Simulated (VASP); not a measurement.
ZrTaC2, 16 atoms in the cell. The typed cell holds 16 atoms: a = 6.488 Å, b = 6.488 Å, c = 6.488 Å, α = 59.77°, β = 59.77°, γ = 59.77°. 

- Program: VASP 6.6.1
- Task: single point
- Functional: PBE
- Potentials or basis: VASP PAW PBE potentials, release 64 (Zr_sv, Ta_pv, C)
- Cutoff: 520 eV
- k mesh: 2 × 2 × 2
- Occupations: fermi-dirac, width 0.3 eV
- Spin: no spin polarisation
- Dipole correction: no
- Further INCAR settings: LREAL = Auto; ALGO = Fast; EDIFF = 1e-06; NBANDS = 76

Potentials or basis: VASP PAW PBE potentials, release 64 (Zr_sv, Ta_pv, C).

The run is started by

```sh
$ cat potpaw_PBE.64/Zr_sv/POTCAR potpaw_PBE.64/Ta_pv/POTCAR potpaw_PBE.64/C/POTCAR > POTCAR
$ mpirun -np 1 vasp_std > vasp.out
```

Hardware: 1 thread of Intel(R) Xeon(R) Platinum 8488C (Sapphire Rapids), on a shared host.

Task: Estimate the wall time of this run.

Result: Wall time 5 min on 1 thread of Intel(R) Xeon(R) Platinum 8488C (Sapphire Rapids), with other jobs on the host, peak memory 0.37 GiB. Counts: scf iterations 31, k points 8.
